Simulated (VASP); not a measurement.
A run of VASP 6.6.1:

Contents of INCAR:

```
SYSTEM = Eu
PREC = Accurate
ENCUT = 520
EDIFF = 1E-7
ISMEAR = -1
SIGMA = 0.05
LREAL = .FALSE.
LASPH = .TRUE.
NELM = 150
ALGO = Normal
ISIF = 2
LWAVE = .FALSE.
LCHARG = .FALSE.
ISPIN = 2
MAGMOM = 7
LORBIT = 11
LMAXMIX = 6
GGA = CA
NBANDS = 18
```

File KPOINTS:

```
Automatic mesh
0
G
  11 11 11
  0 0 0
```

Contents of POSCAR:

```
Eu
1.0
    3.4929783778      0.0000000000      0.0000000000
    0.0000000000      3.4929783778      0.0000000000
    0.0000000000      0.0000000000      3.4929783778
Eu
1
Direct
    0.0000000000      0.0000000000      0.0000000000
```

Potentials or basis: VASP PAW PBE potentials, release 64 (Eu).

Launch:

```sh
$ cat potpaw_PBE.64/Eu/POTCAR > POTCAR
$ mpirun -np 1 vasp_std > vasp.out
```

Hardware: 1 thread of Intel(R) Xeon(R) 6975P-C (Granite Rapids), with other jobs on the host.

Problem. How long does it take, and how much memory?

Solution. It took 56 s on 1 thread of Intel(R) Xeon(R) 6975P-C (Granite Rapids), with other jobs on the host, peak memory 0.2 GiB. Counts: scf iterations 18, k points 56.
